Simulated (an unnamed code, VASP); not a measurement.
# Ru in VASP and in the unnamed code

```
Ru
1.0
     2.62803    0.00000    0.00000
    -1.31401    2.27594    0.00000
     0.00000    0.00000    8.43880
Ru
4
Direct
  0.00000 0.00000 0.00000
  0.00000 0.00000 0.50000
  0.33333 0.66667 0.25000
  0.66667 0.33333 0.75000
```

Alike in both runs: task single point; functional LDA; k mesh 15 × 15 × 4; occupations fermi-dirac, width 0.1 eV; no spin polarisation.

|  | VASP | unnamed code |
| --- | --- | --- |
| version | VASP 6.6.1 | unnamed code |
| potentials or method | VASP PAW LDA potentials, release 64 (Ru_pv), cutoff 520 eV | plane waves (420 eV) with PAW, scalar-relativistic |
| valence electrons in the cell | 56 | 64 |

```csv
,VASP,unnamed code,unnamed code less VASP
pressure (GPa),17.3,16.1,-1.19
"traceless stress, the component that is largest in VASP (GPa)",1.48,1.44,-0.038
```

LDA's correlation is that of Perdew and Zunger in VASP and of Perdew and Wang (1992) in the unnamed code. VASP's potentials hold 56 valence electrons a cell and the unnamed code's 64, so a difference there can come from the potentials and not from the codes.
